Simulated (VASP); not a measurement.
Wanted: the native input for a VASP 6.6.1 run.

- Task: single point
- Functional: r2SCAN
- Potentials or basis: VASP PAW PBE potentials, release 64 (Cd)
- Cutoff: 520 eV
- k mesh: 8 × 8 × 12
- Occupations: fermi-dirac, width 0.1 eV
- Spin: no spin polarisation
- Dipole correction: no
- Further INCAR settings: ALGO = Normal; EDIFF = 1e-06; NBANDS = 25

The system is Cd.

```
Cd
1.0
     5.05044    0.00000    0.00000
    -2.52522    4.37381    0.00000
     0.00000    0.00000    3.03833
Cd
3
Direct
  0.00000 0.00000 0.00000
  0.33333 0.66667 0.50000
  0.66667 0.33333 0.50000
```

This isn't the form of Cd at room conditions, which is hcp.

One way to write it, as run:

POSCAR

```
Cd
1.0
    5.0504384388      0.0000000000      0.0000000000
   -2.5252192194      4.3738079883      0.0000000000
    0.0000000000      0.0000000000      3.0383264534
Cd
3
Direct
    1.0000000000      1.0000000000      0.0000000000
    0.3333333333      0.6666666667      0.5000000000
    0.6666666667      0.3333333333      0.5000000000
```

INCAR.step1

```
PREC = Accurate
ENCUT = 520
ISMEAR = -1
SIGMA = 0.1
LREAL = F
LASPH = T
NELM = 100
NBANDS = 25
GGA = PE
ALGO = Normal
EDIFF = 1E-4
LWAVE = T
LCHARG = F
```

INCAR.step2

```
PREC = Accurate
ENCUT = 520
EDIFF = 1E-6
ISMEAR = -1
SIGMA = 0.1
LREAL = F
LASPH = T
NELM = 100
ALGO = Normal
ISIF = 2
LWAVE = F
LCHARG = T
METAGGA = R2SCAN
LMIXTAU = T
LELF = T
LVHAR = T
NBANDS = 25
ISTART = 1
```

KPOINTS

```
regular mesh
0
Gamma
  8 8 12
```

Potentials or basis: VASP PAW PBE potentials, release 64 (Cd).

The run is started by

```sh
$ cat potpaw_PBE.64/Cd/POTCAR > POTCAR
$ cp INCAR.step1 INCAR
$ mpirun -np 1 vasp_std > vasp.out
$ cp INCAR.step2 INCAR
$ mpirun -np 1 vasp_std > vasp.out
```

It gave:

The pressure is 0.3 GPa and the band gap on the k mesh is zero (bands 18 and 19 overlap by 4.69 eV).

Caveat: the PAW data sets were made with another functional, which shifts forces and pressure a little.

It took 5.8 min on 1 thread of Intel(R) Xeon(R) Platinum 8488C (Sapphire Rapids), with other jobs on the host, peak memory 0.25 GiB.
